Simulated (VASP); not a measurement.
Write the native input for VASP 6.6.1 that does the following.

| Quantity | Value |
| --- | --- |
| Task | relaxation of cell and atoms |
| Functional | PBE |
| Potentials or basis | VASP PAW PBE potentials, release 64 (Hf_pv, Ti_sv, O) |
| Cutoff | 600 eV |
| k mesh | 8 × 8 × 8 |
| Occupations | gaussian, width 0.1 eV |
| Spin | no spin polarisation |
| Dipole correction | no |
| Further INCAR settings | ALGO = Normal; EDIFF = 1e-07; IBRION = 2; EDIFFG = -0.01; NSW = 100; ISIF = 3 |

The structure of Hf3TiO3 lies in POSCAR:

```
Hf3TiO3
1.0
    4.4862851610      0.0000000000      0.0000000000
    0.0000000000      4.4862851610      0.0000000000
    0.0000000000      0.0000000000      4.4862851610
Hf Ti O
3 1 3
Direct
    0.0000000000      0.5000000000      0.5000000000
    0.5000000000      0.0000000000      0.5000000000
    0.5000000000      0.5000000000      0.0000000000
    0.0000000000      0.0000000000      0.0000000000
    0.5000000000      0.0000000000      0.0000000000
    0.0000000000      0.5000000000      0.0000000000
    0.0000000000      0.0000000000      0.5000000000
```

The cell was generated, and may not be a known phase.

The input as run:

INCAR

```
  ALGO = Normal
  EDIFF = 1E-7
  EDIFFG = -0.01
  ENCUT = 600
  GGA = PE
  GGA_COMPAT = F
  IBRION = 2
  ISIF = 3
  ISMEAR = 0
  LASPH = T
  LCHARG = F
  LREAL = F
  LWAVE = F
  NELM = 120
  NELMIN = 4
  NSW = 100
  PREC = Accurate
  SIGMA = 0.1
```

KPOINTS

```
k-points
0
Gamma
  8 8 8
```

Potentials or basis: VASP PAW PBE potentials, release 64 (Hf_pv, Ti_sv, O).

Run with:

```bash
$ cat potpaw_PBE.64/Hf_pv/POTCAR potpaw_PBE.64/Ti_sv/POTCAR potpaw_PBE.64/O/POTCAR > POTCAR
$ mpirun -np 1 vasp_std > vasp.out
```

It gave:

```yaml
Relaxed_volume: 12.73 Å³/atom
Relaxed_cell: a = 4.467 Å, b = 4.467 Å, c = 4.467 Å, α = 90.00°, β = 90.00°, γ = 90.00°
Space_group_after_relaxing_to_0.1_Å: Pm-3m (No. 221)
Energy_gained_by_relaxing: 1.3 meV/atom
Ionic_steps: 3
Pressure_after_relaxing: 0.0 GPa
Band_gap_on_the_k_mesh: zero (bands 30 and 31 overlap by 1.16 eV)
```

Caveat: spin-orbit coupling is left out, which moves the levels of the heavy elements.

It took 12 min on 1 thread of AMD EPYC 9755 128-Core Processor (shared host), peak memory 0.26 GiB.
